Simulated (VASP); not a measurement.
# HgTe (P3_121) in VASP: a series of runs

The runs below take HgTe through single point, with PBEsol.

All numbers are computed with VASP 6.6.1; they aren't measurements. Logs are shortened: lines on timing, memory, paths and dates and some standing lists are left out, and cuts for length are marked.

**1. The cell of the first run**

Symmetry: P3_121, No. 152, trigonal system. Conventional cell: a = 4.603 Å, b = 4.603 Å, c = 9.973 Å, α = 90.00°, β = 90.00°, γ = 120.00°. Hg (site symmetry 2) has 4 Te at 2.73 to 3.13 Å within 3.6 Å. Within 3.6 Å of Te (site symmetry 2) lie 4 Hg at 2.73 to 3.13 Å.

**2. Single point, PBEsol**

Input file INCAR:

```
PREC = Accurate
ENCUT = 520
EDIFF = 1E-6
ISMEAR = 0
SIGMA = 0.02
LREAL = False
LASPH = True
NELM = 60
ALGO = Normal
ISIF = 2
LWAVE = False
LCHARG = True
GGA = PS
LELF = True
LVHAR = True
NBANDS = 36
```

Input file KPOINTS:

```
regular mesh
0
Gamma
  12 12 4
```

Input file POSCAR:

```
HgTe
1.0
    4.6031709958      0.0000000000      0.0000000000
   -2.3015854979      3.9864630204      0.0000000000
    0.0000000000      0.0000000000      9.9726213143
Hg Te
3 3
Direct
    0.3566827947      0.3566827947      0.0000000000
    0.0000000000      0.6433172053      0.6666666667
    0.6433172053      0.0000000000      0.3333333333
    0.4650760712      0.4650760712      0.5000000000
    0.0000000000      0.5349239288      0.1666666667
    0.5349239288      0.0000000000      0.8333333333
```

Potentials or basis: VASP PAW PBE potentials, release 64 (Hg, Te).

Launch:

```sh
> cat potpaw_PBE.64/Hg/POTCAR potpaw_PBE.64/Te/POTCAR > POTCAR
> mpirun -np 1 vasp_std > vasp.out
```

OUTCAR:

```text
PREC = Accurate
   ENCUT = 520
   EDIFF = 1E-6
   ISMEAR = 0
   LREAL = False
   LASPH = True
   NELM = 60
   ISIF = 2
   GGA = PS

 ion  position               nearest neighbor table
   1  0.357  0.357  0.000-   5 2.73   6 2.73   5 3.13   6 3.13   6 3.68   5 3.68
   2  0.000  0.643  0.667-   6 2.73   4 2.73   6 3.13   4 3.13   6 3.68   4 3.68
   3  0.643  0.000  0.333-   5 2.73   4 2.73   5 3.13   4 3.13   5 3.68   4 3.68
   4  0.465  0.465  0.500-   2 2.73   3 2.73   2 3.13   3 3.13   3 3.68   2 3.68
   5  0.000  0.535  0.167-   3 2.73   1 2.73   3 3.13   1 3.13   3 3.68   1 3.68
   6  0.535  0.000  0.833-   2 2.73   1 2.73   2 3.13   1 3.13   2 3.68   1 3.68

  LATTYP: Found a hexagonal cell.
 ALAT       =     4.6031709958
 C/A-ratio  =     2.1664677075

  Lattice vectors:

 A1 = (   4.6031709958,   0.0000000000,   0.0000000000)
 A2 = (  -2.3015854979,   3.9864630204,   0.0000000000)
 A3 = (   0.0000000000,   0.0000000000,   9.9726213143)

Analysis of symmetry for initial positions (statically):
=====================================================================
 Subroutine PRICEL returns:
 Original cell was already a primitive cell.

 Routine SETGRP: Setting up the symmetry group for a
 hexagonal supercell.

 Subroutine GETGRP returns: Found  6 space group operations
 (whereof  2 operations were pure point group operations)
 out of a pool of 24 trial point group operations.

The static configuration has the point symmetry C_2 .
 The point group associated with its full space group is D_3 .

Analysis of symmetry for dynamics (positions and initial velocities):
=====================================================================
 Subroutine PRICEL returns:
 Original cell was already a primitive cell.

 Routine SETGRP: Setting up the symmetry group for a
 hexagonal supercell.

 Subroutine GETGRP returns: Found  6 space group operations
 (whereof  2 operations were pure point group operations)
 out of a pool of 24 trial point group operations.

The dynamic configuration has the point symmetry C_2 .
 The point group associated with its full space group is D_3 .

 Subroutine INISYM returns: Found  6 space group operations
 (whereof  2 operations are pure point group operations),
 and found     1 'primitive' translations

----------------------------------------------------------------------------------------

                                     Primitive cell

  volume of cell :     183.0013

  direct lattice vectors                    reciprocal lattice vectors
     4.603170996  0.000000000  0.000000000     0.217241550  0.125424467  0.000000000
    -2.301585498  3.986463020  0.000000000     0.000000000  0.250848934  0.000000000
     0.000000000  0.000000000  9.972621314     0.000000000  0.000000000  0.100274539

  length of vectors
     4.603170996  4.603170996  9.972621314     0.250848934  0.250848934  0.100274539

  position of ions in fractional coordinates (direct lattice)
     0.356682795  0.356682795  0.000000000
     0.000000000  0.643317205  0.666666667
     0.643317205  0.000000000  0.333333333
     0.465076071  0.465076071  0.500000000
     0.000000000  0.534923929  0.166666667
     0.534923929  0.000000000  0.833333333

  ion indices of the primitive-cell ions
   primitive index   ion index
                 1           1
                 2           2
                 3           3
                 4           4
                 5           5
                 6           6

----------------------------------------------------------------------------------------

 KPOINTS: regular mesh

Automatic generation of k-mesh.
 Grid dimensions read from file:
 generate k-points for:   12   12    4

 Generating k-lattice:

  Cartesian coordinates                     Fractional coordinates (reciprocal lattice)
     0.018103462  0.010452039  0.000000000     0.083333333  0.000000000  0.000000000
     0.000000000  0.020904078  0.000000000     0.000000000  0.083333333  0.000000000
     0.000000000  0.000000000  0.025068635     0.000000000  0.000000000  0.250000000

  Length of vectors
     0.020904078  0.020904078  0.025068635

  Shift w.r.t. Gamma in fractional coordinates (k-lattice)
     0.000000000  0.000000000  0.000000000

 Subroutine IBZKPT returns following result:
 ===========================================

 Found     69 irreducible k-points:

 Following reciprocal coordinates:
            Coordinates               Weight
  0.000000  0.000000  0.000000      1.000000
  0.083333 -0.000000  0.000000      6.000000
  0.166667 -0.000000  0.000000      6.000000
  0.250000  0.000000  0.000000      6.000000
  0.333333  0.000000  0.000000      6.000000
  0.416667 -0.000000  0.000000      6.000000
[... 16 lines left out ...]
  0.166667 -0.000000  0.250000      6.000000
  0.000000  0.166667  0.250000      6.000000
 [... further k-points ...]
   k-points           NKPTS =     69   k-points in BZ     NKDIM =     69   number of bands    NBANDS=     36
   number of dos      NEDOS =    301   number of ions     NIONS =      6
   total plane-waves  NPLWV = 103680
   dimension x,y,z NGX =    36 NGY =   36 NGZ =   80
   dimension x,y,z NGXF=    72 NGYF=   72 NGZF=  160
   ions per type =               3   3
   NGX,Y,Z   is equivalent  to a cutoff of  13.00, 13.00, 13.34 a.u.
   NGXF,Y,Z  is equivalent  to a cutoff of  26.00, 26.00, 26.67 a.u.
 SYSTEM =  unknown system
   PREC   = accura    normal or accurate (medium, high low for compatibility)
   ISTART =      0    job   : 0-new  1-cont  2-samecut
   ICHARG =      2    charge: 1-file 2-atom 10-const
   ISPIN  =      1    spin polarized calculation?
   LNONCOLLINEAR =      F non collinear calculations
   LSORBIT =      F    spin-orbit coupling
   LASPH  =      T    aspherical Exc in radial PAW
   ENCUT  =  520.0 eV  38.22 Ry    6.18 a.u.   8.56  8.56 18.54*2*pi/ulx,y,z
   NELM   =     60;   NELMIN=  2; NELMDL= -5     # of ELM steps
   EDIFF  = 0.1E-05   stopping-criterion for ELM
   LREAL  =      F    real-space projection
   EDIFFG = 0.1E-04   stopping-criterion for IOM
   NSW    =      0    number of steps for IOM
   IBRION =     -1    ionic relax: 0-MD 1-quasi-New 2-CG
   NFREE  =      0    steps in history (QN), initial steepest desc. (CG)
   ISIF   =      2    stress and relaxation
   ISYM   =      2    0-nonsym 1-usesym 2-fastsym
   POTIM  = 0.5000    time-step for ionic-motion
   TEBEG  =    0.0;   TEEND  =   0.0 temperature during run
   PSTRESS=    0.0 pullay stress
   NELECT =      54.0000    total number of electrons
   NUPDOWN=      -1.0000    fix difference up-down
   EMIN   =  10.00;   EMAX   =-10.00  energy-range for DOS
   EFERMI =   0.00;   METHOD = LEGACY
   ISMEAR =     0;   SIGMA  =   0.02  broadening in eV -4-tet -1-fermi 0-gaus
   EFERMI_NEDOS =   21; number of points for ismear=-14 and -15
   IALGO  =     38    algorithm
   IMIX   =      4    mixing-type and parameters
     AMIX     =   0.40;   BMIX     =  1.00
     AMIX_MAG =   1.60;   BMIX_MAG =  1.00
  volume/ion in A,a.u.               =      30.50       205.83
  Fermi-wavevector in a.u.,A,eV,Ry     =   1.089903  2.059619 16.162218  1.187890
  Thomas-Fermi vector in A             =   2.226117
   LORBIT       =      0    0 simple, 1 ext, 2 COOP (PROOUT), +10 PAW based schemes
   GGA     = PS    functional components
   LHFCALC =     F    Hartree Fock is set to
   AEXX    =    0.0000 exact exchange contribution
   IVDW    =     0    specifies the selected vdW correction
   LEPSILON=     F    determine dielectric tensor
   LRPA    =     F    only Hartree local field effects (RPA)
 non-spin polarized calculation
 Gauss-broadening in eV      SIGMA  =   0.02
  energy-cutoff  :      520.00
  volume of cell :      183.00
 maximum number of plane-waves:      4973
 NGX is ok and might be reduce to    36
   NGX = 17   NGY = 17   NGZ = 37

 number of electron      54.0000000 magnetization

 Free energy of the ion-electron system (eV)
  ---------------------------------------------------
  ext. energy  EPLUGINS =         0.00000000
  ---------------------------------------------------
  free energy    TOTEN  =       -12.87110581 eV

  energy without entropy =      -12.87110581  energy(sigma->0) =      -12.87110581

 E-fermi :   3.8889     XC(G=0):  -9.6176

 val. band max:        3.7707748424   @ k =   0.0000   0.0000   0.5000
 cond. band min:       4.0687464534   @ k =   0.0000   0.0000   0.0000
 fundamental gap:      0.2979716110
 Fermi energy:         3.8888675387

 k-point     1 :       0.0000    0.0000    0.0000
  band No.  band energies     occupation
      1      -8.4528      2.00000
      2      -7.5073      2.00000
      3      -7.5073      2.00000
      4      -3.6561      2.00000
      5      -3.6561      2.00000
      6      -3.3951      2.00000
[... 28 lines left out ...]
     35       8.0841      0.00000
     36       9.0720      0.00000

 k-point     2 :       0.0833   -0.0000    0.0000
  band No.  band energies     occupation
      1      -8.4142      2.00000
      2      -7.5007      2.00000
      3      -7.4914      2.00000
      4      -3.6663      2.00000
      5      -3.6637      2.00000
      6      -3.4080      2.00000
[... 28 lines left out ...]
     35       8.3370      0.00000
     36       9.3680      0.00000

 k-point     3 :       0.1667   -0.0000    0.0000
  band No.  band energies     occupation
      1      -8.3034      2.00000
      2      -7.4853      2.00000
      3      -7.4471      2.00000
      4      -3.6809      2.00000
      5      -3.6688      2.00000
      6      -3.3997      2.00000
[... 28 lines left out ...]
     35       8.6140      0.00000
     36       9.1102      0.00000
[... 742 lines left out ...]
 k-point    23 :       0.1667   -0.0000    0.2500
  band No.  band energies     occupation
      1      -8.2435      2.00000
      2      -7.7790      2.00000
      3      -7.1946      2.00000
      4      -3.8586      2.00000
      5      -3.5057      2.00000
      6      -3.4005      2.00000
[... 28 lines left out ...]
     35       8.6261      0.00000
     36       8.7726      0.00000

 k-point    24 :       0.0000    0.1667    0.2500
  band No.  band energies     occupation
      1      -8.2385      2.00000
      2      -7.7936      2.00000
      3      -7.1820      2.00000
      4      -3.8610      2.00000
      5      -3.5149      2.00000
      6      -3.4138      2.00000
[... 28 lines left out ...]
     35       8.7576      0.00000
     36       9.3364      0.00000

 [... further k-points ...]
[... 5 lines left out ...]
  --------------------------------------------------------------------------------------
  -------------------------------------------------------------------------------------
  Total       -0.6623034     -0.6623034      0.2064050     -0.0000000      0.0000000      0.0000000
  in kB       -5.7984700     -5.7984700      1.8070771     -0.0000000      0.0000000      0.0000000
  external PRESSURE =      -3.2632876 kB  Pullay stress =       0.0000000 kB

 VOLUME and BASIS-vectors are now :
 -----------------------------------------------------------------------------
  energy-cutoff  :      520.00
  volume of cell :      183.00
      direct lattice vectors                 reciprocal lattice vectors
     4.603170996  0.000000000  0.000000000     0.217241550  0.125424467  0.000000000
    -2.301585498  3.986463020  0.000000000     0.000000000  0.250848934  0.000000000
     0.000000000  0.000000000  9.972621314     0.000000000  0.000000000  0.100274539

 POSITION                                       TOTAL-FORCE (eV/Angst)
 -----------------------------------------------------------------------------------
      0.82094      1.42190      0.00000         0.003478      0.006025     -0.000000
     -1.48065      2.56456      6.64841         0.003478     -0.006025     -0.000000
      2.96130      0.00000      3.32421        -0.006957      0.000000      0.000000
      1.07041      1.85401      4.98631        -0.015621     -0.027056     -0.000000
     -1.23117      2.13245      1.66210        -0.015621      0.027056     -0.000000
      2.46235      0.00000      8.31052         0.031242      0.000000     -0.000000
 -----------------------------------------------------------------------------------
    total drift:                                0.000002      0.000003     -0.000000

  FREE ENERGIE OF THE ION-ELECTRON SYSTEM (eV)
  ---------------------------------------------------
  free  energy   TOTEN  =       -12.8711058130 eV

  energy  without entropy=      -12.8711058130  energy(sigma->0) =      -12.87110581
```

Run time: 4.4 min. Hardware: 1 thread of Intel Xeon 6975P-C (Granite Rapids), shared host; peak memory 0.54 GiB.

What came out:

```yaml
Free_energy: -12.8711 eV
Pressure: -0.3 GPa
Largest_force: 0.031 eV/Å
Band_gap_on_the_k_mesh: 0.30 eV, indirect (least direct gap 0.38 eV)
```

Forces in eV/Å, atoms in the order of the input:
```
Hg   0.003  0.006  0.000
Hg   0.003 -0.006  0.000
Hg  -0.007  0.000  0.000
Te  -0.016 -0.027  0.000
Te  -0.016  0.027  0.000
Te   0.031  0.000  0.000
```

Caveat: the PAW data sets were made with another functional, which shifts forces and pressure a little; spin-orbit coupling is left out, which moves the levels of the heavy elements. A k mesh can miss the band edges.

(Continued in part 2 of 2.)
